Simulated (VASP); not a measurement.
# WS2 (R3m) in VASP: single point with RPBE

Aim: the single point of WS2 with RPBE.

Everything below comes from runs of VASP 6.6.1. Logs are shortened: lines on timing, memory, paths and dates and some standing lists are left out, and cuts for length are marked.

**1. The cell of the first run**

The structure is trigonal, space group R3m (No. 160). The conventional cell has a = 3.211 Å, b = 3.211 Å, c = 25.702 Å, α = 90.00°, β = 90.00°, γ = 120.00°. W (site symmetry 3m) has 6 S at 2.43 Å and 6 W at 3.21 Å within 3.3 Å. Within 3.3 Å of S (site symmetry 3m) lie 3 W at 2.43 Å and 7 S at 3.15 to 3.21 Å. Within 3.3 Å of S (site symmetry 3m) lie 3 W at 2.43 Å and 7 S at 3.15 to 3.21 Å.

**2. Single point, RPBE, collinear spin (25.50 Å³/atom)**

The input, INCAR:

```
SYSTEM = WS2
PREC     = Accurate       ! precision mode
ENCUT    = 500            ! plane-wave cutoff, eV
EDIFF    = 1E-6           ! SCF threshold, eV
ISMEAR   = 0              ! smearing method
SIGMA    = 0.05           ! smearing width, eV
LREAL    = .FALSE.        ! projectors in reciprocal space
LASPH    = .TRUE.         ! aspherical terms in the spheres
NELM     = 200            ! most SCF steps
ALGO     = Normal         ! electronic algorithm
ISIF     = 2              ! what is computed and relaxed
LWAVE    = .FALSE.        ! write WAVECAR
LCHARG   = .TRUE.         ! write CHGCAR
ISPIN    = 2              ! spin polarisation
MAGMOM   = 0.05 0 0       ! initial moments
LORBIT   = 11             ! projections on sites
LMAXMIX  = 4              ! l up to which the mixer works
GGA      = RP             ! functional
LELF     = .TRUE.         ! ELF
LVHAR    = .TRUE.       
NBANDS   = 24             ! bands
GGA_COMPAT= .FALSE.
```

The input, KPOINTS:

```
Automatic mesh
0
G
  8 8 8
  0 0 0
```

The input, POSCAR:

```
WS2
1.0
    1.6054294003      0.9268950964      8.5672683480
   -1.6054294003      0.9268950964      8.5672683480
    0.0000000000     -1.8537901928      8.5672683480
W S
1 2
Direct
   -0.0006777664     -0.0006777664     -0.0006777664
    0.7271741480      0.7271741480      0.7271741480
    0.6048036184      0.6048036184      0.6048036184
```

Potentials or basis: VASP PAW PBE potentials, release 64 (W_sv, S).

On the command line:

```sh
$ cat potpaw_PBE.64/W_sv/POTCAR potpaw_PBE.64/S/POTCAR > POTCAR
$ mpirun -np 1 vasp_std > vasp.out
```

OUTCAR:

```text
SYSTEM = WS2
   PREC = Accurate
   ENCUT = 500
   EDIFF = 1E-6
   ISMEAR = 0
   LREAL = .FALSE.
   LASPH = .TRUE.
   NELM = 200
   ISIF = 2
   ISPIN = 2
   LORBIT = 11
   GGA = RP

 ion  position               nearest neighbor table
   1  0.999  0.999  0.999-   2 2.43   2 2.43   2 2.43   3 2.43   3 2.43   3 2.43
   2  0.727  0.727  0.727-   1 2.43   1 2.43   1 2.43
   3  0.605  0.605  0.605-   1 2.43   1 2.43   1 2.43

  LATTYP: Found a trigonal (rhomboedric) cell.
 ALAT       =     8.7655362087
 COS(alpha) =     0.9329103628

  Lattice vectors:

 A1 = (   1.6054294003,   0.9268950964,   8.5672683480)
 A2 = (  -1.6054294003,   0.9268950964,   8.5672683480)
 A3 = (   0.0000000000,  -1.8537901928,   8.5672683480)

Analysis of symmetry for initial positions (statically):
=====================================================================
 Subroutine PRICEL returns:
 Original cell was already a primitive cell.

 Routine SETGRP: Setting up the symmetry group for a
 trigonal (rhombohedral) supercell.

 Subroutine GETGRP returns: Found  6 space group operations
 (whereof  6 operations were pure point group operations)
 out of a pool of 12 trial point group operations.

The static configuration has the point symmetry C_3v.

Analysis of symmetry for dynamics (positions and initial velocities):
=====================================================================
 Subroutine PRICEL returns:
 Original cell was already a primitive cell.

 Routine SETGRP: Setting up the symmetry group for a
 trigonal (rhombohedral) supercell.

 Subroutine GETGRP returns: Found  6 space group operations
 (whereof  6 operations were pure point group operations)
 out of a pool of 12 trial point group operations.

The dynamic configuration has the point symmetry C_3v.

Analysis of structural, dynamic, and magnetic symmetry:
=====================================================================
 Subroutine PRICEL returns:
 Original cell was already a primitive cell.

 Routine SETGRP: Setting up the symmetry group for a
 trigonal (rhombohedral) supercell.

 Subroutine GETGRP returns: Found  6 space group operations
 (whereof  6 operations were pure point group operations)
 out of a pool of 12 trial point group operations.

The overall configuration has the point symmetry C_3v.

 Subroutine INISYM returns: Found  6 space group operations
 (whereof  6 operations are pure point group operations),
 and found     1 'primitive' translations

----------------------------------------------------------------------------------------

                                     Primitive cell

  volume of cell :      76.4919

  direct lattice vectors                    reciprocal lattice vectors
     1.605429400  0.926895096  8.567268348     0.311443157  0.179811790  0.038907773
    -1.605429400  0.926895096  8.567268348    -0.311443157  0.179811790  0.038907773
     0.000000000 -1.853790193  8.567268348     0.000000000 -0.359623581  0.038907773

  length of vectors
     8.765536209  8.765536209  8.765536209     0.361722179  0.361722179  0.361722179

  position of ions in fractional coordinates (direct lattice)
     0.999322234  0.999322234  0.999322234
     0.727174148  0.727174148  0.727174148
     0.604803618  0.604803618  0.604803618

  ion indices of the primitive-cell ions
   primitive index   ion index
                 1           1
                 2           2
                 3           3

----------------------------------------------------------------------------------------

 KPOINTS: Automatic mesh

Automatic generation of k-mesh.
 Grid dimensions read from file:
 generate k-points for:    8    8    8

 Generating k-lattice:

  Cartesian coordinates                     Fractional coordinates (reciprocal lattice)
     0.038930395  0.022476474  0.004863472     0.125000000 -0.000000000  0.000000000
    -0.038930395  0.022476474  0.004863472    -0.000000000  0.125000000  0.000000000
     0.000000000 -0.044952948  0.004863472     0.000000000  0.000000000  0.125000000

  Length of vectors
     0.045215272  0.045215272  0.045215272

  Shift w.r.t. Gamma in fractional coordinates (k-lattice)
     0.000000000  0.000000000  0.000000000

 Subroutine IBZKPT returns following result:
 ===========================================

 Found     65 irreducible k-points:

 Following reciprocal coordinates:
            Coordinates               Weight
  0.000000  0.000000  0.000000      1.000000
  0.125000  0.000000 -0.000000      6.000000
  0.250000  0.000000 -0.000000      6.000000
  0.375000 -0.000000 -0.000000      6.000000
  0.500000  0.000000 -0.000000      3.000000
  0.125000  0.125000 -0.000000      6.000000
[... 16 lines left out ...]
  0.250000  0.125000  0.125000      6.000000
  0.375000  0.125000  0.125000      6.000000
 [... further k-points ...]
   k-points           NKPTS =     65   k-points in BZ     NKDIM =     65   number of bands    NBANDS=     24
   number of dos      NEDOS =    301   number of ions     NIONS =      3
   total plane-waves  NPLWV = 262144
   dimension x,y,z NGX =    64 NGY =   64 NGZ =   64
   dimension x,y,z NGXF=   128 NGYF=  128 NGZF=  128
   ions per type =               1   2
   NGX,Y,Z   is equivalent  to a cutoff of  12.14, 12.14, 12.14 a.u.
   NGXF,Y,Z  is equivalent  to a cutoff of  24.28, 24.28, 24.28 a.u.
 SYSTEM =  WS2
   PREC   = accura    normal or accurate (medium, high low for compatibility)
   ISTART =      0    job   : 0-new  1-cont  2-samecut
   ICHARG =      2    charge: 1-file 2-atom 10-const
   ISPIN  =      2    spin polarized calculation?
   LNONCOLLINEAR =      F non collinear calculations
   LSORBIT =      F    spin-orbit coupling
   LASPH  =      T    aspherical Exc in radial PAW
   ENCUT  =  500.0 eV  36.75 Ry    6.06 a.u.  15.98 15.98 15.98*2*pi/ulx,y,z
   NELM   =    200;   NELMIN=  2; NELMDL= -5     # of ELM steps
   EDIFF  = 0.1E-05   stopping-criterion for ELM
   LREAL  =      F    real-space projection
   EDIFFG = 0.1E-04   stopping-criterion for IOM
   NSW    =      0    number of steps for IOM
   IBRION =     -1    ionic relax: 0-MD 1-quasi-New 2-CG
   NFREE  =      0    steps in history (QN), initial steepest desc. (CG)
   ISIF   =      2    stress and relaxation
   ISYM   =      2    0-nonsym 1-usesym 2-fastsym
   POTIM  = 0.5000    time-step for ionic-motion
   TEBEG  =    0.0;   TEEND  =   0.0 temperature during run
   PSTRESS=    0.0 pullay stress
   NELECT =      26.0000    total number of electrons
   NUPDOWN=      -1.0000    fix difference up-down
   EMIN   =  10.00;   EMAX   =-10.00  energy-range for DOS
   EFERMI =   0.00;   METHOD = LEGACY
   ISMEAR =     0;   SIGMA  =   0.05  broadening in eV -4-tet -1-fermi 0-gaus
   EFERMI_NEDOS =   21; number of points for ismear=-14 and -15
   IALGO  =     38    algorithm
   IMIX   =      4    mixing-type and parameters
     AMIX     =   0.40;   BMIX     =  1.00
     AMIX_MAG =   1.60;   BMIX_MAG =  1.00
  volume/ion in A,a.u.               =      25.50       172.06
  Fermi-wavevector in a.u.,A,eV,Ry     =   1.142512  2.159035 17.760146  1.305334
  Thomas-Fermi vector in A             =   2.279210
   LORBIT       =     11    0 simple, 1 ext, 2 COOP (PROOUT), +10 PAW based schemes
   GGA     = RP    functional components
   LHFCALC =     F    Hartree Fock is set to
   AEXX    =    0.0000 exact exchange contribution
   IVDW    =     0    specifies the selected vdW correction
   LEPSILON=     F    determine dielectric tensor
   LRPA    =     F    only Hartree local field effects (RPA)
 spin polarized calculation
 Gauss-broadening in eV      SIGMA  =   0.05
  energy-cutoff  :      500.00
  volume of cell :       76.49
 maximum number of plane-waves:      1961
   NGX = 31   NGY = 31   NGZ = 31

 number of electron      26.0000000 magnetization       0.0000044

 number of electron      26.0000000 magnetization      -0.0000002

 Free energy of the ion-electron system (eV)
  ---------------------------------------------------
  ext. energy  EPLUGINS =         0.00000000
  ---------------------------------------------------
  free energy    TOTEN  =       -22.50562162 eV

  energy without entropy =      -22.50562162  energy(sigma->0) =      -22.50562162

 E-fermi :   3.4101     XC(G=0):  -8.3870

 val. band max:        3.1994597786   @ k =   0.5000   0.5000   0.5000
 cond. band min:       5.1342101997   @ k =  -0.1250   0.5000   0.1250
 fundamental gap:      1.9347504211
 Fermi energy:         3.4100734901

 spin component 1

 k-point     1 :       0.0000    0.0000    0.0000
  band No.  band energies     occupation
      1     -70.9905      1.00000
      2     -35.1904      1.00000
      3     -35.0721      1.00000
      4     -35.0721      1.00000
      5     -11.5000      1.00000
      6      -9.9170      1.00000
[... 16 lines left out ...]
     23      13.6276      0.00000
     24      15.1957      0.00000
[... 598 lines left out ...]
      2     -35.2225      1.00000
      3     -35.1633      1.00000
      4     -35.1075      1.00000
      5     -10.6173      1.00000
      6      -9.5939      1.00000
[... 16 lines left out ...]
     23      14.9361      0.00000
     24      15.2510      0.00000

 [... further k-points ...]

 spin component 2

 k-point     1 :       0.0000    0.0000    0.0000
  band No.  band energies     occupation
      1     -70.9905      1.00000
      2     -35.1904      1.00000
      3     -35.0721      1.00000
      4     -35.0721      1.00000
      5     -11.5000      1.00000
      6      -9.9170      1.00000
[... 16 lines left out ...]
     23      13.6276      0.00000
     24      15.1952      0.00000
[... 598 lines left out ...]
      2     -35.2225      1.00000
      3     -35.1633      1.00000
      4     -35.1075      1.00000
      5     -10.6173      1.00000
      6      -9.5939      1.00000
[... 16 lines left out ...]
     23      14.9359      0.00000
     24      15.2510      0.00000

 [... further k-points ...]

------------------------ aborting loop because EDIFF is reached ----------------------------------------

  FORCE on cell =-STRESS in cart. coord.  units (eV):
  Direction    XX          YY          ZZ          XY          YZ          ZX
  --------------------------------------------------------------------------------------
  -------------------------------------------------------------------------------------
  Total       -0.0628293     -0.0628293     -0.0728042      0.0000000      0.0000000     -0.0000000
  in kB       -1.3160055     -1.3160055     -1.5249359      0.0000000      0.0000000     -0.0000000
  external PRESSURE =      -1.3856489 kB  Pullay stress =       0.0000000 kB

 VOLUME and BASIS-vectors are now :
 -----------------------------------------------------------------------------
  energy-cutoff  :      500.00
  volume of cell :       76.49
      direct lattice vectors                 reciprocal lattice vectors
     1.605429400  0.926895096  8.567268348     0.311443157  0.179811790  0.038907773
    -1.605429400  0.926895096  8.567268348    -0.311443157  0.179811790  0.038907773
     0.000000000 -1.853790193  8.567268348     0.000000000 -0.359623581  0.038907773

 POSITION                                       TOTAL-FORCE (eV/Angst)
 -----------------------------------------------------------------------------------
      0.00000      0.00000     25.68439         0.000000      0.000000     -0.000112
      0.00000      0.00000     18.68969         0.000000      0.000000     -0.006987
      0.00000      0.00000     15.54454         0.000000     -0.000000      0.007099
 -----------------------------------------------------------------------------------
    total drift:                                0.000000      0.000000     -0.000215

  FREE ENERGIE OF THE ION-ELECTRON SYSTEM (eV)
  ---------------------------------------------------
  free  energy   TOTEN  =       -22.5056216187 eV

  energy  without entropy=      -22.5056216187  energy(sigma->0) =      -22.50562162

 total charge

# of ion       s       p       d       tot
------------------------------------------
    1        2.312   6.311   3.324  11.947
    2        1.361   2.362   0.000   3.723
    3        1.361   2.362   0.000   3.723
--------------------------------------------------
tot          5.034  11.035   3.324  19.393

 magnetization (x)

# of ion       s       p       d       tot
------------------------------------------
    1       -0.000   0.000  -0.000  -0.000
    2        0.000   0.000   0.000   0.000
    3        0.000   0.000   0.000   0.000
--------------------------------------------------
tot         -0.000   0.000  -0.000   0.000
```

Wall time 41 min (1 thread of Oxide Virtual Turin-like, shared host); peak memory 0.8 GiB.

Results:

```yaml
Free_energy: -22.5056 eV
Pressure: -0.1 GPa
Largest_force: 0.007 eV/Å
Band_gap_on_the_k_mesh: 1.93 eV (least direct gap 2.18 eV)
Net_moment: 0.00 μB per cell
Valence_electrons_inside_the_program's_atomic_spheres: W 11.95; S 3.72
```

Forces in eV/Å, atoms in the order of the input:
```
W    0.000  0.000  0.000
S    0.000  0.000 -0.007
S    0.000  0.000  0.007
```

Levels at points of the mesh, in eV from the valence-band top:
Spin up:
| k point | band 11 | band 12 | band 13 | band 14 | band 15 | band 16 |
| --- | --- | --- | --- | --- | --- | --- |
| (0.00, 0.00, 0.00) | -1.71 | -1.71 | -0.14 | 2.73 | 2.73 | 2.88 |
| (0.50, 0.00, 0.00) | -2.18 | -1.40 | -0.99 | 2.68 | 3.13 | 3.98 |
| (0.50, 0.50, 0.00) | -2.19 | -1.40 | -0.98 | 2.68 | 3.14 | 3.93 |
| (0.50, 0.50, 0.50) | -1.71 | -1.71 | 0.00 | 2.73 | 2.73 | 2.88 |
Spin down:
| k point | band 9 | band 10 | band 11 | band 12 | band 13 | band 14 | band 15 | band 16 | band 17 | band 18 |
| --- | --- | --- | --- | --- | --- | --- | --- | --- | --- | --- |
| (0.00, 0.00, 0.00) | -2.90 | -2.05 | -1.71 | -1.71 | -0.14 | 2.73 | 2.73 | 2.88 | 2.88 | 4.66 |
| (0.50, 0.00, 0.00) | -4.44 | -3.44 | -2.18 | -1.40 | -0.99 | 2.68 | 3.13 | 3.98 | 4.54 | 4.97 |
| (0.50, 0.50, 0.00) | -4.43 | -3.44 | -2.19 | -1.40 | -0.98 | 2.68 | 3.14 | 3.93 | 4.54 | 5.05 |
| (0.50, 0.50, 0.50) | -2.91 | -2.20 | -1.71 | -1.71 | 0.00 | 2.73 | 2.73 | 2.88 | 2.88 | 5.18 |

Caveat: the PAW data sets were made with another functional, which shifts forces and pressure a little; spin-orbit coupling is left out, which moves the levels of the heavy elements.
